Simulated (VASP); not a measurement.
# Ge (a cell with a defect) in VASP: further runs

Ge (a cell with a defect) is run at these levels: PBE+D3(BJ); tasks: molecular dynamics, relaxation of the atoms.

Program: VASP 6.6.1. These are calculated values, not measurements. Logs are shortened: lines on timing, memory, paths and dates and some standing lists are left out, and cuts for length are marked.

### Step 1. The cell of the first run

The cell holds a defect, 17 atoms: a = 8.004 Å, b = 8.004 Å, c = 8.004 Å, α = 60.00°, β = 60.00°, γ = 60.00°.

### Step 2. Molecular dynamics, PBE+D3(BJ)

Input file INCAR:

```
SYSTEM = Ge
  PREC = Accurate
  ENCUT = 520
  EDIFF = 1E-5
  ISMEAR = -1
  SIGMA = 0.05
  LREAL = Auto
  LASPH = .True.
  NELM = 80
  ALGO = Normal
  ISIF = 2
  LWAVE = .False.
  LCHARG = .False.
  GGA = PE
  IVDW = 12
  IBRION = 0
  NSW = 40
  POTIM = 3.0
  TEBEG = 900.0
  TEEND = 900.0
  ISYM = 0
  NELMIN = 4
  RANDOM_SEED = 949781 0 0
  MDALGO = 3
  LANGEVIN_GAMMA = 10
  KPAR = 2
```

Input file KPOINTS:

```
regular mesh
0
Gamma
  2 2 2
  0 0 0
```

Input file POSCAR:

```
Ge
1.0
    0.0000000000      5.6600000000      5.6600000000
    5.6600000000      0.0000000000      5.6600000000
    5.6600000000      5.6600000000      0.0000000000
Ge
17
Direct
   -0.0000624600     -0.0001191500     -0.0001091100
    0.1239811500      0.1237208500      0.1237706200
    0.0057617800      0.0054138500      0.4940203100
    0.1236251500      0.1234157100      0.6281913600
    0.0057593400      0.4939742000      0.0054802900
    0.1236148800      0.6281851300      0.1234458000
    0.0056633800      0.4936275800      0.4936503000
    0.1323054600      0.6220744900      0.6221334900
    0.4942148400      0.0054173200      0.0054865700
    0.6282235600      0.1234538800      0.1234944600
    0.4938118800      0.0053831900      0.4937120900
    0.6223952100      0.1319206200      0.6221519600
    0.4937987300      0.4936760200      0.0054381700
    0.6223895100      0.6220869800      0.1320006900
    0.4999239300      0.4995303200      0.4996123700
    0.6223892300      0.6221293900      0.6221805700
    0.7498687100      0.7494886100      0.7495672600
```

Potentials or basis: VASP PAW PBE potentials, release 64 (Ge_d).

Command:

```
$ cat potpaw_PBE.64/Ge_d/POTCAR > POTCAR
$ mpirun -np 4 vasp_std > vasp.out
```

OUTCAR:

```text
SYSTEM = Ge
   PREC = Accurate
   ENCUT = 520
   EDIFF = 1E-5
   ISMEAR = -1
   LREAL = Auto
   LASPH = .True.
   NELM = 80
   ISIF = 2
   GGA = PE
   IVDW = 12
   IBRION = 0
   NSW = 40
   POTIM = 3.0
   TEBEG = 900.0
   ISYM = 0
   NELMIN = 4
 IVDW          = 12

 ion  position               nearest neighbor table
   1  1.000  1.000  1.000-   6 2.43   4 2.43  10 2.43   2 2.43
   2  0.124  0.124  0.124-   9 2.42   3 2.42   5 2.42   1 2.43
   3  0.006  0.005  0.494-   4 2.42   2 2.42   8 2.51  12 2.51  17 2.90
   4  0.124  0.123  0.628-   3 2.42  11 2.42   7 2.42   1 2.43
   5  0.006  0.494  0.005-   6 2.42   2 2.42   8 2.51  14 2.51  17 2.90
   6  0.124  0.628  0.123-   5 2.42  13 2.42   7 2.42   1 2.43
   7  0.006  0.494  0.494-   6 2.42   4 2.42  16 2.50   8 2.51  17 2.90
   8  0.132  0.622  0.622-  15 2.40  17 2.50   3 2.51   5 2.51   7 2.51
   9  0.494  0.005  0.005-  10 2.42   2 2.42  14 2.51  12 2.51  17 2.90
  10  0.628  0.123  0.123-   9 2.42  11 2.42  13 2.42   1 2.43
  11  0.494  0.005  0.494-   4 2.42  10 2.42  16 2.50  12 2.51  17 2.90
  12  0.622  0.132  0.622-  15 2.40  17 2.50   9 2.51   3 2.51  11 2.51
  13  0.494  0.494  0.005-   6 2.42  10 2.42  16 2.50  14 2.51  17 2.90
  14  0.622  0.622  0.132-  15 2.40  17 2.50   9 2.51   5 2.51  13 2.51
  15  0.500  0.500  0.500-  12 2.40  14 2.40   8 2.40  16 2.40
  16  0.622  0.622  0.622-  15 2.40  17 2.50  11 2.50  13 2.50   7 2.50
  17  0.750  0.749  0.750-  16 2.50  12 2.50  14 2.50   8 2.50   7 2.90   5 2.90   3 2.90   9 2.90
                            13 2.90  11 2.90

IMPORTANT INFORMATION: All symmetrisations will be switched off!
NOSYMM: (Re-)initialisation of all symmetry stuff for point group C_1.

----------------------------------------------------------------------------------------

                                     Primitive cell

  volume of cell :     362.6430

  direct lattice vectors                    reciprocal lattice vectors
     0.000000000  5.660000000  5.660000000    -0.088339223  0.088339223  0.088339223
     5.660000000  0.000000000  5.660000000     0.088339223 -0.088339223  0.088339223
     5.660000000  5.660000000  0.000000000     0.088339223  0.088339223 -0.088339223

  length of vectors
     8.004448763  8.004448763  8.004448763     0.153008022  0.153008022  0.153008022

  position of ions in fractional coordinates (direct lattice)
     0.999937540  0.999880850  0.999890890
     0.123981150  0.123720850  0.123770620
     0.005761780  0.005413850  0.494020310
     0.123625150  0.123415710  0.628191360
     0.005759340  0.493974200  0.005480290
     0.123614880  0.628185130  0.123445800
[... 9 lines left out ...]
     0.622389230  0.622129390  0.622180570
     0.749868710  0.749488610  0.749567260

  ion indices of the primitive-cell ions
   primitive index   ion index
                 1           1
                 2           2
                 3           3
                 4           4
                 5           5
                 6           6
[... 9 lines left out ...]
                16          16
                17          17

----------------------------------------------------------------------------------------

 KPOINTS: regular mesh

Automatic generation of k-mesh.
 Grid dimensions read from file:
 generate k-points for:    2    2    2

 Generating k-lattice:

  Cartesian coordinates                     Fractional coordinates (reciprocal lattice)
    -0.044169611  0.044169611  0.044169611     0.500000000  0.000000000  0.000000000
     0.044169611 -0.044169611  0.044169611     0.000000000  0.500000000  0.000000000
     0.044169611  0.044169611 -0.044169611     0.000000000  0.000000000  0.500000000

  Length of vectors
     0.076504011  0.076504011  0.076504011

  Shift w.r.t. Gamma in fractional coordinates (k-lattice)
     0.000000000  0.000000000  0.000000000

 Subroutine IBZKPT returns following result:
 ===========================================

 Found      8 irreducible k-points:

 Following reciprocal coordinates:
            Coordinates               Weight
  0.000000  0.000000  0.000000      1.000000
  0.500000  0.000000  0.000000      1.000000
  0.000000  0.500000  0.000000      1.000000
  0.000000  0.000000  0.500000      1.000000
  0.500000  0.500000  0.500000      1.000000
  0.500000  0.500000  0.000000      1.000000
  0.000000  0.500000  0.500000      1.000000
  0.500000  0.000000  0.500000      1.000000
   k-points           NKPTS =      8   k-points in BZ     NKDIM =      8   number of bands    NBANDS=    142
   number of dos      NEDOS =    301   number of ions     NIONS =     17
   total plane-waves  NPLWV = 216000
   dimension x,y,z NGX =    60 NGY =   60 NGZ =   60
   dimension x,y,z NGXF=   120 NGYF=  120 NGZF=  120
   ions per type =              17
   NGX,Y,Z   is equivalent  to a cutoff of  12.46, 12.46, 12.46 a.u.
   NGXF,Y,Z  is equivalent  to a cutoff of  24.92, 24.92, 24.92 a.u.
 SYSTEM =  Ge
   PREC   = accura    normal or accurate (medium, high low for compatibility)
   ISTART =      0    job   : 0-new  1-cont  2-samecut
   ICHARG =      2    charge: 1-file 2-atom 10-const
   ISPIN  =      1    spin polarized calculation?
   LNONCOLLINEAR =      F non collinear calculations
   LSORBIT =      F    spin-orbit coupling
   LASPH  =      T    aspherical Exc in radial PAW
   ENCUT  =  520.0 eV  38.22 Ry    6.18 a.u.  14.88 14.88 14.88*2*pi/ulx,y,z
   NELM   =     80;   NELMIN=  4; NELMDL= -5     # of ELM steps
   EDIFF  = 0.1E-04   stopping-criterion for ELM
   LREAL  =      T    real-space projection
   EDIFFG = 0.1E-03   stopping-criterion for IOM
   NSW    =     40    number of steps for IOM
   IBRION =      0    ionic relax: 0-MD 1-quasi-New 2-CG
   NFREE  =      0    steps in history (QN), initial steepest desc. (CG)
   ISIF   =      2    stress and relaxation
   ISYM   =      0    0-nonsym 1-usesym 2-fastsym
   POTIM  = 3.0000    time-step for ionic-motion
   TEBEG  =  900.0;   TEEND  = 900.0 temperature during run
   PSTRESS=    0.0 pullay stress
   NELECT =     238.0000    total number of electrons
   NUPDOWN=      -1.0000    fix difference up-down
   EMIN   =  10.00;   EMAX   =-10.00  energy-range for DOS
   EFERMI =   0.00;   METHOD = LEGACY
   ISMEAR =    -1;   SIGMA  =   0.05  broadening in eV -4-tet -1-fermi 0-gaus
   EFERMI_NEDOS =   21; number of points for ismear=-14 and -15
   IALGO  =     38    algorithm
   IMIX   =      4    mixing-type and parameters
     AMIX     =   0.40;   BMIX     =  1.00
     AMIX_MAG =   1.60;   BMIX_MAG =  1.00
  volume/ion in A,a.u.               =      21.33       143.96
  Fermi-wavevector in a.u.,A,eV,Ry     =   1.422681  2.688476 27.538462  2.024020
  Thomas-Fermi vector in A             =   2.543359
   LORBIT       =      0    0 simple, 1 ext, 2 COOP (PROOUT), +10 PAW based schemes
   GGA     = PE    functional components
   LHFCALC =     F    Hartree Fock is set to
   AEXX    =    0.0000 exact exchange contribution
   IVDW    =    12    specifies the selected vdW correction
   LEPSILON=     F    determine dielectric tensor
   LRPA    =     F    only Hartree local field effects (RPA)
 molecular dynamics for ions
 non-spin polarized calculation
  energy-cutoff  :      520.00
  volume of cell :      362.64
 maximum number of plane-waves:      9841
 NGX is ok and might be reduce to    60

--------------------------------------- Ionic step        1  -------------------------------------------

 number of electron     238.0000029 magnetization

 Free energy of the ion-electron system (eV)
  ---------------------------------------------------
  ext. energy  EPLUGINS =         0.00000000
  ---------------------------------------------------
  free energy    TOTEN  =       -71.90493854 eV

  energy without entropy =      -71.89143509  energy(sigma->0) =      -71.89818682

------------------------ aborting loop because EDIFF is reached ----------------------------------------

 Edisp (eV)   -5.34114

 E8    (eV) :    -2.3889

  FORCE on cell =-STRESS in cart. coord.  units (eV):
  Direction    XX          YY          ZZ          XY          YZ          ZX
  --------------------------------------------------------------------------------------
  -------------------------------------------------------------------------------------
  Total      18.79382    18.79227    18.79257     0.00750     0.00753     0.00734
  in kB      83.03218    83.02534    83.02665     0.03315     0.03325     0.03244
  external pressure =       83.03 kB  Pullay stress =        0.00 kB
[... 168 lines left out ...]
  ENERGY OF THE ELECTRON-ION-THERMOSTAT SYSTEM (eV)
  ---------------------------------------------------
% ion-electron   TOTEN  =       -77.169614  see above
  kinetic energy EKIN   =         1.587467
  kin. lattice  EKIN_LAT=         0.000000  (temperature  722.42 K)
  nose potential ES     =         0.000000
  nose kinetic   EPS    =         0.000000
  ---------------------------------------------------
  total energy   ETOTAL =       -75.582147 eV

[... ionic steps 4 to 37 ...]

--------------------------------------- Ionic step       38  -------------------------------------------

 number of electron     238.0000006 magnetization

------------------------ aborting loop because EDIFF is reached ----------------------------------------

 Edisp (eV)   -5.33855

 E8    (eV) :    -2.3863
[... 111 lines left out ...]
  ENERGY OF THE ELECTRON-ION-THERMOSTAT SYSTEM (eV)
  ---------------------------------------------------
% ion-electron   TOTEN  =       -75.719301  see above
  kinetic energy EKIN   =         1.618226
  kin. lattice  EKIN_LAT=         0.000000  (temperature  736.42 K)
  nose potential ES     =         0.000000
  nose kinetic   EPS    =         0.000000
  ---------------------------------------------------
  total energy   ETOTAL =       -74.101075 eV

--------------------------------------- Ionic step       40  -------------------------------------------

 number of electron     237.9999999 magnetization

 Free energy of the ion-electron system (eV)
  ---------------------------------------------------
  ext. energy  EPLUGINS =         0.00000000
  ---------------------------------------------------
  free energy    TOTEN  =       -70.32419154 eV

  energy without entropy =      -70.29043630  energy(sigma->0) =      -70.30731392

 E-fermi :   5.5907     XC(G=0): -10.2491

 val. band max:        5.5739376867   @ k =   0.0000   0.0000   0.0000
 cond. band min:       5.6554514115   @ k =   0.0000   0.0000   0.0000
 fundamental gap:      0.0815137248
 Fermi energy:         5.5907492583

 k-point     1 :       0.0000    0.0000    0.0000
  band No.  band energies     occupation
      1     -19.6431      2.00000
      2     -19.5092      2.00000
      3     -19.5002      2.00000
      4     -19.4943      2.00000
      5     -19.4764      2.00000
      6     -19.4608      2.00000
[... 1061 lines left out ...]
    130       9.1962      0.00000
    131       9.4232      0.00000
 [bands above 131 left out]

------------------------ aborting loop because EDIFF is reached ----------------------------------------

 Edisp (eV)   -5.33840

 E8    (eV) :    -2.3861

  FORCE on cell =-STRESS in cart. coord.  units (eV):
  Direction    XX          YY          ZZ          XY          YZ          ZX
  --------------------------------------------------------------------------------------
  -------------------------------------------------------------------------------------
  Total      21.37245    17.26519    17.15566    -2.24960    -3.96393     0.02635
  in kB      94.42468    76.27858    75.79466    -9.93886   -17.51286     0.11641
  external pressure =       82.17 kB  Pullay stress =        0.00 kB
[... 38 lines left out ...]
  ENERGY OF THE ELECTRON-ION-THERMOSTAT SYSTEM (eV)
  ---------------------------------------------------
% ion-electron   TOTEN  =       -75.662593  see above
  kinetic energy EKIN   =         1.583988
  kin. lattice  EKIN_LAT=         0.000000  (temperature  720.84 K)
  nose potential ES     =         0.000000
  nose kinetic   EPS    =         0.000000
  ---------------------------------------------------
  total energy   ETOTAL =       -74.078605 eV
```

It took 49 min on 4 MPI ranks of Intel Xeon 6975P-C (Granite Rapids), shared host; peak memory 0.62 GiB.

Results:

| Property | Result |
| --- | --- |
| Dispersion energy per atom | -0.314 eV |

Caveat: the k points lie up to 0.48 Å⁻¹ apart.

### Step 3. Relaxation of the atoms, PBE+D3(BJ)

Input file INCAR:

```
SYSTEM = Ge
PREC = Accurate
ENCUT = 520
EDIFF = 1E-6
ISMEAR = -1
SIGMA = 0.05
LREAL = Auto
LASPH = .TRUE.
NELM = 60
ALGO = Normal
ISIF = 2
LWAVE = .FALSE.
LCHARG = .FALSE.
GGA = PE
IVDW = 12
IBRION = 2
NSW = 45
EDIFFG = -0.08
KPAR = 2
```

Input file KPOINTS:

```
Automatic mesh
0
G
  2 2 2
  0 0 0
```

Input file POSCAR:

```
Ge
1.0
    0.0000000000      5.6600000000      5.6600000000
    5.6600000000      0.0000000000      5.6600000000
    5.6600000000      5.6600000000      0.0000000000
Ge
17
Direct
    0.0000000000      0.0000000000      0.0000000000
    0.1250000000      0.1250000000      0.1250000000
    0.0000000000      0.0000000000      0.5000000000
    0.1250000000      0.1250000000      0.6250000000
    0.0000000000      0.5000000000      0.0000000000
    0.1250000000      0.6250000000      0.1250000000
    0.0000000000      0.5000000000      0.5000000000
    0.1250000000      0.6250000000      0.6250000000
    0.5000000000      0.0000000000      0.0000000000
    0.6250000000      0.1250000000      0.1250000000
    0.5000000000      0.0000000000      0.5000000000
    0.6250000000      0.1250000000      0.6250000000
    0.5000000000      0.5000000000      0.0000000000
    0.6250000000      0.6250000000      0.1250000000
    0.5000000000      0.5000000000      0.5000000000
    0.6250000000      0.6250000000      0.6250000000
    0.7476643000      0.7433790000      0.7442272000
```

Potentials or basis: VASP PAW PBE potentials, release 64 (Ge_d).

Command:

```
$ cat potpaw_PBE.64/Ge_d/POTCAR > POTCAR
$ mpirun -np 4 vasp_std > vasp.out
```

Run time: 13 min. Hardware: 4 MPI ranks of Intel Xeon 6975P-C (Granite Rapids), shared host; peak memory 0.43 GiB.

It converged, with:

- Free energy: -77.2446 eV
- Energy gained by relaxing: 19.7 meV/atom
- Ionic steps: 6
- Pressure after relaxing: 8.2 GPa
- Largest force after relaxing: 0.067 eV/Å
- Band gap on the k mesh: zero (bands 119 and 120 overlap by 0.47 eV)
- Dispersion energy per atom: -0.314 eV

Forces on the atoms (eV/Å):
```
Ge  -0.001 -0.001 -0.001
Ge  -0.005 -0.008 -0.008
Ge  -0.003  0.004  0.016
Ge   0.013  0.007  0.009
Ge  -0.002  0.016  0.003
Ge   0.012  0.009  0.007
Ge  -0.012 -0.012 -0.012
Ge   0.000 -0.029 -0.030
Ge   0.017  0.001  0.000
Ge   0.010  0.010  0.011
Ge  -0.015 -0.013 -0.015
Ge  -0.035  0.009 -0.030
Ge  -0.014 -0.014 -0.013
Ge  -0.035 -0.029  0.007
Ge   0.026  0.021  0.022
Ge  -0.007  0.000 -0.001
Ge   0.050  0.029  0.033
```

Step by step:
| step | energy change (eV) | largest force (eV/Å) | pressure (GPa) |
| --- | --- | --- | --- |
| 1 | 0.0000 | 1.8425 | 8.64 |
| 2 | -0.3046 | 0.4015 | 8.16 |
| 3 | -0.3070 | 0.6099 | 8.14 |
| 4 | -0.3307 | 0.1580 | 8.15 |
| 5 | -0.3308 | 0.1728 | 8.14 |
| 6 | -0.3351 | 0.0669 | 8.16 |

Final structure:
```
CELL_PARAMETERS angstrom
0.00000 5.66000 5.66000
5.66000 0.00000 5.66000
5.66000 5.66000 0.00000
ATOMIC_POSITIONS crystal
Ge 0.00003 0.00015 0.00012
Ge 0.12421 0.12401 0.12405
Ge 0.00556 0.00556 0.49436
Ge 0.12375 0.12351 0.62829
Ge 0.00559 0.49433 0.00559
Ge 0.12372 0.62832 0.12353
Ge 0.00605 0.49381 0.49382
Ge 0.13230 0.62277 0.62274
Ge 0.49448 0.00545 0.00545
Ge 0.62819 0.12362 0.12367
Ge 0.49398 0.00590 0.49395
Ge 0.62295 0.13143 0.62305
Ge 0.49395 0.49392 0.00593
Ge 0.62289 0.62302 0.13160
Ge 0.49938 0.49845 0.49864
Ge 0.62129 0.62149 0.62145
Ge 0.74933 0.74764 0.74798
```

Levels at points of the mesh, in eV from the Fermi level:
```
           k point  band 117  band 118  band 119  band 120  band 121  band 122
(0.00, 0.00, 0.00)     -0.35     -0.32     -0.19     -0.18     -0.17     -0.16
(0.50, 0.00, 0.00)     -1.15     -1.14     -0.49      0.49      0.88      0.88
(0.00, 0.50, 0.00)     -1.15     -1.14     -0.48      0.49      0.87      0.88
(0.00, 0.00, 0.50)     -1.15     -1.14     -0.48      0.49      0.87      0.88
(0.50, 0.50, 0.50)     -1.15     -1.15     -0.49      0.47      0.88      0.89
(0.50, 0.50, 0.00)     -1.62     -1.33      0.29      0.85      1.10      1.11
(0.00, 0.50, 0.50)     -1.62     -1.33      0.29      0.85      1.09      1.11
(0.50, 0.00, 0.50)     -1.62     -1.33      0.29      0.85      1.10      1.11
```

Caveat: the k points lie up to 0.48 Å⁻¹ apart; the relaxation stopped at a loose force limit of 0.08 eV/Å, so its end isn't a converged minimum.

The gap in the log of VASP goes by the Fermi energy; the results here count the filled bands.